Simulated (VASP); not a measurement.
Li3GeN2, 6 atoms in the cell. The typed cell holds 6 atoms: a = 5.008 Å, b = 5.008 Å, c = 2.849 Å, α = 89.98°, β = 89.98°, γ = 119.89°. The cell was generated, and may not be a known phase.

- Program: VASP 6.6.1
- Task: single point
- Functional: PBE
- Potentials or basis: VASP PAW PBE potentials, release 64 (Li_sv, Ge_d, N)
- Cutoff: 750 eV
- k mesh: 4 × 4 × 5
- Occupations: gaussian, width 0.2 eV
- Spin: no spin polarisation
- Dipole correction: no
- Further INCAR settings: ALGO = Normal; EDIFF = 1e-06; NBANDS = 26

Potentials or basis: VASP PAW PBE potentials, release 64 (Li_sv, Ge_d, N).

The run is started by

```sh
$ cat potpaw_PBE.64/Li_sv/POTCAR potpaw_PBE.64/Ge_d/POTCAR potpaw_PBE.64/N/POTCAR > POTCAR
$ mpirun -np 1 vasp_std > vasp.out
```

Hardware: 1 thread of Intel(R) Xeon(R) Processor (Emerald Rapids), on a shared host.

Problem. How long does it take, and how much memory?

Solution. It took 73 s on 1 thread of Intel(R) Xeon(R) Processor (Emerald Rapids) (shared host), peak memory 0.28 GiB. Counts: scf iterations 14, k points 27.
